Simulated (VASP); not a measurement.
A run of VASP 6.6.1 is set up as follows.

INCAR

```
PREC = Accurate
ENCUT = 520
EDIFF = 1E-7
ISMEAR = 0
SIGMA = 0.1
LREAL = False
LASPH = True
NELM = 80
ALGO = Normal
ISIF = 2
LWAVE = False
LCHARG = False
LDIPOL = True
IDIPOL = 3
DIPOL = 0.5 0.5 0.500
GGA = PE
IBRION = 2
NSW = 80
EDIFFG = -0.01
KPAR = 4
```

Contents of KPOINTS:

```
regular mesh
0
Gamma
  18 18 1
```

File POSCAR:

```
Cu
1.0
    2.5561910000     -0.0000000029      0.0000000000
    1.2780960000      2.2137260000      0.0000000000
    0.0000000000      0.0000000000     32.7840910000
Cu
10
Direct
    1.0000000000      0.0000000000      0.2126710000
    0.3333330000      0.3333330000      0.2761910000
    0.6666670000      0.6666670000      0.3399700000
    1.0000000000      0.0000000000      0.4038740000
    0.3333330000      0.3333330000      0.4679900000
    0.6666670000      0.6666670000      0.5320100000
    1.0000000000      0.0000000000      0.5961260000
    0.3333330000      0.3333330000      0.6600300000
    0.6666670000      0.6666670000      0.7238090000
    1.0000000000      0.0000000000      0.7873290000
```

Potentials or basis: VASP PAW PBE potentials, release 64 (Cu).

The run is started by

```bash
$ cat potpaw_PBE.64/Cu/POTCAR > POTCAR
$ mpirun -np 4 vasp_std > vasp.out
```

(1) Predict the energy gained by relaxing.

(2) What does it give for the band gap on the k mesh?

Answers

(1) 0.0 meV/atom.

(2) zero (bands 55 and 56 overlap by 5.10 eV).

The PBE relaxation behind this (10 atoms in its input) needed 19 min (wall time) on 4 MPI ranks of Intel Xeon Platinum 8559C (Emerald Rapids). The host was shared, so the time is rough.
